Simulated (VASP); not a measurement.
# WSe2 in VASP: single point with PBEsol+D3(BJ)

Aim: the single point of WSe2 with PBEsol+D3(BJ).

Program: VASP 6.6.1. These are calculated values, not measurements. Logs are shortened: lines on timing, memory, paths and dates and some standing lists are left out, and cuts for length are marked.

### Step 1. The cell of the first run

The cell holds a slab with vacuum, 3 atoms: a = 3.257 Å, b = 3.257 Å, c = 24.680 Å, α = 90.00°, β = 90.00°, γ = 120.00°.

### Step 2. Single point, PBEsol+D3(BJ)

INCAR

```
ALGO = Normal
DIPOL = 0.5 0.5 0.370
EDIFF = 1E-6
ENCUT = 400
GGA = PS
GGA_COMPAT = False
IDIPOL = 3
ISIF = 2
ISMEAR = 0
IVDW = 12
LASPH = True
LCHARG = False
LDIPOL = True
LREAL = False
LWAVE = False
NBANDS = 20
NELM = 120
NELMDL = -8
PREC = Accurate
SIGMA = 0.04
```

KPOINTS

```
k-points
0
Gamma
  12 12 1
```

POSCAR

```
WSe2
1.0
    3.2573325138      0.0000000000      0.0000000000
   -1.6286662569      2.8209327055      0.0000000000
    0.0000000000      0.0000000000     24.6800000000
Se W
2 1
Direct
    0.6666666667      0.3333333333      0.3019894221
    0.6666666667      0.3333333333      0.4375671620
    0.3333333333      0.6666666667      0.3698629897
```

Potentials or basis: VASP PAW PBE potentials, release 64 (Se, W_sv).

Command:

```sh
$ cat potpaw_PBE.64/Se/POTCAR potpaw_PBE.64/W_sv/POTCAR > POTCAR
$ mpirun -np 1 vasp_std > vasp.out
```

OUTCAR:

```text
EDIFF = 1E-6
   ENCUT = 400
   GGA = PS
   ISIF = 2
   ISMEAR = 0
   IVDW = 12
   LASPH = True
   LREAL = False
   NELM = 120
   NELMDL = -8
   PREC = Accurate
 IVDW          = 12

 ion  position               nearest neighbor table
   1  0.667  0.333  0.302-   3 2.52   3 2.52   3 2.52
   2  0.667  0.333  0.438-   3 2.52   3 2.52   3 2.52
   3  0.333  0.667  0.370-   2 2.52   2 2.52   2 2.52   1 2.52   1 2.52   1 2.52

  LATTYP: Found a hexagonal cell.
 ALAT       =     3.2573325138
 C/A-ratio  =     7.5767518040

  Lattice vectors:

 A1 = (   3.2573325138,   0.0000000000,   0.0000000000)
 A2 = (  -1.6286662569,   2.8209327055,   0.0000000000)
 A3 = (   0.0000000000,   0.0000000000,  24.6800000000)

Analysis of symmetry for initial positions (statically):
=====================================================================
 Subroutine PRICEL returns:
 Original cell was already a primitive cell.

 Routine SETGRP: Setting up the symmetry group for a
 hexagonal supercell.

 Subroutine GETGRP returns: Found  6 space group operations
 (whereof  6 operations were pure point group operations)
 out of a pool of 24 trial point group operations.

The static configuration has the point symmetry C_3v.

Analysis of symmetry for dynamics (positions and initial velocities):
=====================================================================
 Subroutine PRICEL returns:
 Original cell was already a primitive cell.

 Routine SETGRP: Setting up the symmetry group for a
 hexagonal supercell.

 Subroutine GETGRP returns: Found  6 space group operations
 (whereof  6 operations were pure point group operations)
 out of a pool of 24 trial point group operations.

The dynamic configuration has the point symmetry C_3v.

 Subroutine INISYM returns: Found  6 space group operations
 (whereof  6 operations are pure point group operations),
 and found     1 'primitive' translations

----------------------------------------------------------------------------------------

                                     Primitive cell

  volume of cell :     226.7775

  direct lattice vectors                    reciprocal lattice vectors
     3.257332514  0.000000000  0.000000000     0.306999668  0.177246341  0.000000000
    -1.628666257  2.820932706  0.000000000     0.000000000  0.354492682  0.000000000
     0.000000000  0.000000000 24.680000000     0.000000000  0.000000000  0.040518639

  length of vectors
     3.257332514  3.257332514 24.680000000     0.354492682  0.354492682  0.040518639

  position of ions in fractional coordinates (direct lattice)
     0.666666667  0.333333333  0.301989422
     0.666666667  0.333333333  0.437567162
     0.333333333  0.666666667  0.369862990

  ion indices of the primitive-cell ions
   primitive index   ion index
                 1           1
                 2           2
                 3           3

----------------------------------------------------------------------------------------

 KPOINTS: k-points

Automatic generation of k-mesh.
 Grid dimensions read from file:
 generate k-points for:   12   12    1

 Generating k-lattice:

  Cartesian coordinates                     Fractional coordinates (reciprocal lattice)
     0.025583306  0.014770528  0.000000000     0.083333333  0.000000000  0.000000000
     0.000000000  0.029541057  0.000000000     0.000000000  0.083333333  0.000000000
     0.000000000  0.000000000  0.040518639     0.000000000  0.000000000  1.000000000

  Length of vectors
     0.029541057  0.029541057  0.040518639

  Shift w.r.t. Gamma in fractional coordinates (k-lattice)
     0.000000000  0.000000000  0.000000000

 Subroutine IBZKPT returns following result:
 ===========================================

 Found     19 irreducible k-points:

 Following reciprocal coordinates:
            Coordinates               Weight
  0.000000  0.000000  0.000000      1.000000
  0.083333  0.000000  0.000000      6.000000
  0.166667  0.000000  0.000000      6.000000
  0.250000  0.000000  0.000000      6.000000
  0.333333  0.000000  0.000000      6.000000
  0.416667  0.000000  0.000000      6.000000
[... 11 lines left out ...]
  0.333333  0.250000  0.000000     12.000000
  0.333333  0.333333  0.000000      2.000000
   k-points           NKPTS =     19   k-points in BZ     NKDIM =     19   number of bands    NBANDS=     20
   number of dos      NEDOS =    301   number of ions     NIONS =      3
   total plane-waves  NPLWV =  93312
   dimension x,y,z NGX =    24 NGY =   24 NGZ =  162
   dimension x,y,z NGXF=    48 NGYF=   48 NGZF=  324
   ions per type =               2   1
   NGX,Y,Z   is equivalent  to a cutoff of  12.25, 12.25, 10.91 a.u.
   NGXF,Y,Z  is equivalent  to a cutoff of  24.50, 24.50, 21.82 a.u.
 SYSTEM =  unknown system
   PREC   = accura    normal or accurate (medium, high low for compatibility)
   ISTART =      0    job   : 0-new  1-cont  2-samecut
   ICHARG =      2    charge: 1-file 2-atom 10-const
   ISPIN  =      1    spin polarized calculation?
   LNONCOLLINEAR =      F non collinear calculations
   LSORBIT =      F    spin-orbit coupling
   LASPH  =      T    aspherical Exc in radial PAW
   ENCUT  =  400.0 eV  29.40 Ry    5.42 a.u.   5.31  5.31 40.25*2*pi/ulx,y,z
   NELM   =    120;   NELMIN=  2; NELMDL= -8     # of ELM steps
   EDIFF  = 0.1E-05   stopping-criterion for ELM
   LREAL  =      F    real-space projection
   EDIFFG = 0.1E-04   stopping-criterion for IOM
   NSW    =      0    number of steps for IOM
   IBRION =     -1    ionic relax: 0-MD 1-quasi-New 2-CG
   NFREE  =      0    steps in history (QN), initial steepest desc. (CG)
   ISIF   =      2    stress and relaxation
   ISYM   =      2    0-nonsym 1-usesym 2-fastsym
   POTIM  = 0.5000    time-step for ionic-motion
   TEBEG  =    0.0;   TEEND  =   0.0 temperature during run
   PSTRESS=    0.0 pullay stress
   NELECT =      26.0000    total number of electrons
   NUPDOWN=      -1.0000    fix difference up-down
   EMIN   =  10.00;   EMAX   =-10.00  energy-range for DOS
   EFERMI =   0.00;   METHOD = LEGACY
   ISMEAR =     0;   SIGMA  =   0.04  broadening in eV -4-tet -1-fermi 0-gaus
   EFERMI_NEDOS =   21; number of points for ismear=-14 and -15
   IALGO  =     38    algorithm
   IMIX   =      4    mixing-type and parameters
     AMIX     =   0.40;   BMIX     =  1.00
     AMIX_MAG =   1.60;   BMIX_MAG =  1.00
  volume/ion in A,a.u.               =      75.59       510.12
  Fermi-wavevector in a.u.,A,eV,Ry     =   0.795303  1.502905  8.605778  0.632507
  Thomas-Fermi vector in A             =   1.901605
   LORBIT       =      0    0 simple, 1 ext, 2 COOP (PROOUT), +10 PAW based schemes
   GGA     = PS    functional components
   LHFCALC =     F    Hartree Fock is set to
   AEXX    =    0.0000 exact exchange contribution
   IVDW    =    12    specifies the selected vdW correction
   LEPSILON=     F    determine dielectric tensor
   LRPA    =     F    only Hartree local field effects (RPA)
 non-spin polarized calculation
 Gauss-broadening in eV      SIGMA  =   0.04
  energy-cutoff  :      400.00
  volume of cell :      226.78
 maximum number of plane-waves:      4156
 NGX is ok and might be reduce to    24
   NGX = 11   NGY = 11   NGZ = 81

 dipolmoment           0.000000      0.000000     -0.000001 electrons x Angstroem

 number of electron      26.0000000 magnetization

 dipolmoment           0.000000      0.000000      0.000200 electrons x Angstroem

 Free energy of the ion-electron system (eV)
  ---------------------------------------------------
  ext. energy  EPLUGINS =         0.00000000
  ---------------------------------------------------
  free energy    TOTEN  =       -23.23107804 eV

  energy without entropy =      -23.23107804  energy(sigma->0) =      -23.23107804

 E-fermi :  -1.9899     XC(G=0):  -3.3005

 val. band max:       -2.1956307282   @ k =   0.3333   0.3333   0.0000
 cond. band min:      -0.5122068536   @ k =   0.1667   0.1667   0.0000
 fundamental gap:      1.6834238746
 Fermi energy:        -1.9899396817

 k-point     1 :       0.0000    0.0000    0.0000
  band No.  band energies     occupation
      1     -76.1196      2.00000
      2     -40.3962      2.00000
      3     -40.2330      2.00000
      4     -40.2330      2.00000
      5     -17.1487      2.00000
      6     -15.8373      2.00000
[... 12 lines left out ...]
     19       2.6392      0.00000
     20       2.9951      0.00000

 k-point     2 :       0.0833    0.0000    0.0000
  band No.  band energies     occupation
      1     -76.1188      2.00000
      2     -40.3928      2.00000
      3     -40.2509      2.00000
      4     -40.2372      2.00000
      5     -17.0385      2.00000
      6     -15.7820      2.00000
[... 12 lines left out ...]
     19       2.7806      0.00000
     20       3.2007      0.00000

 k-point     3 :       0.1667    0.0000    0.0000
  band No.  band energies     occupation
      1     -76.1166      2.00000
      2     -40.3834      2.00000
      3     -40.2994      2.00000
      4     -40.2485      2.00000
      5     -16.7220      2.00000
      6     -15.6235      2.00000
[... 12 lines left out ...]
     19       3.1806      0.00000
     20       3.6308      0.00000

 k-point     4 :       0.2500    0.0000    0.0000
  band No.  band energies     occupation
      1     -76.1136      2.00000
      2     -40.3706      2.00000
      3     -40.3650      2.00000
      4     -40.2640      2.00000
      5     -16.2443      2.00000
      6     -15.3867      2.00000
[... 314 lines left out ...]
 k-point    18 :       0.3333    0.2500    0.0000
  band No.  band energies     occupation
      1     -76.1064      2.00000
      2     -40.4490      2.00000
      3     -40.3703      2.00000
      4     -40.3401      2.00000
      5     -14.7906      2.00000
      6     -14.6732      2.00000
[... 12 lines left out ...]
     19       5.0030      0.00000
     20       6.2913      0.00000

 k-point    19 :       0.3333    0.3333    0.0000
  band No.  band energies     occupation
      1     -76.1060      2.00000
      2     -40.4286      2.00000
      3     -40.4016      2.00000
      4     -40.3384      2.00000
      5     -14.6940      2.00000
      6     -14.6214      2.00000
[... 12 lines left out ...]
     19       4.3775      0.00000
     20       6.5298      0.00000

------------------------ aborting loop because EDIFF is reached ----------------------------------------

 vacuum level on the upper side and lower side of the slab       (xc-potential included)        -0.009        -0.013

 Edisp (eV)   -0.86785

 E8    (eV) :    -0.6052

  FORCE on cell =-STRESS in cart. coord.  units (eV):
  Direction    XX          YY          ZZ          XY          YZ          ZX
  --------------------------------------------------------------------------------------
  -------------------------------------------------------------------------------------
  Total      -0.30831    -0.30831     0.25153     0.00000     0.00000     0.00000
  in kB      -2.17820    -2.17820     1.77708     0.00000     0.00000     0.00000
  external pressure =       -0.86 kB  Pullay stress =        0.00 kB

 VOLUME and BASIS-vectors are now :
 -----------------------------------------------------------------------------
  energy-cutoff  :      400.00
  volume of cell :      226.78
      direct lattice vectors                 reciprocal lattice vectors
     3.257332514  0.000000000  0.000000000     0.306999668  0.177246341  0.000000000
    -1.628666257  2.820932706  0.000000000     0.000000000  0.354492682  0.000000000
     0.000000000  0.000000000 24.680000000     0.000000000  0.000000000  0.040518639

 POSITION                                       TOTAL-FORCE (eV/Angst)
 -----------------------------------------------------------------------------------
      1.62867      0.94031      7.45310         0.000000      0.000000     -0.052621
      1.62867      0.94031     10.79916         0.000000     -0.000000      0.116169
     -0.00000      1.88062      9.12822        -0.000000     -0.000000     -0.063548
 -----------------------------------------------------------------------------------
    total drift:                                0.000000     -0.000000     -0.000435

  FREE ENERGIE OF THE ION-ELECTRON SYSTEM (eV)
  ---------------------------------------------------
  free  energy   TOTEN  =       -24.0989233360 eV

  energy  without entropy=      -24.0989233360  energy(sigma->0) =      -24.09892334

 vacuum level on the upper side and lower side of the slab         2.924         2.921
```

Wall time 1.9 min (1 thread of Intel Xeon 8259CL, shared host); peak memory 0.32 GiB.

Results:

```yaml
Free_energy: -24.0989 eV
Largest_force: 0.116 eV/Å
Band_gap_on_the_k_mesh: 1.68 eV (least direct gap 1.73 eV)
Dispersion_energy_per_atom: -0.289 eV
```

Forces on the atoms (eV/Å):
```
Se   0.000  0.000 -0.053
Se   0.000  0.000  0.116
W    0.000  0.000 -0.064
```

Caveat: the PAW data sets were made with another functional, which shifts forces and pressure a little; spin-orbit coupling is left out, which moves the levels of the heavy elements.
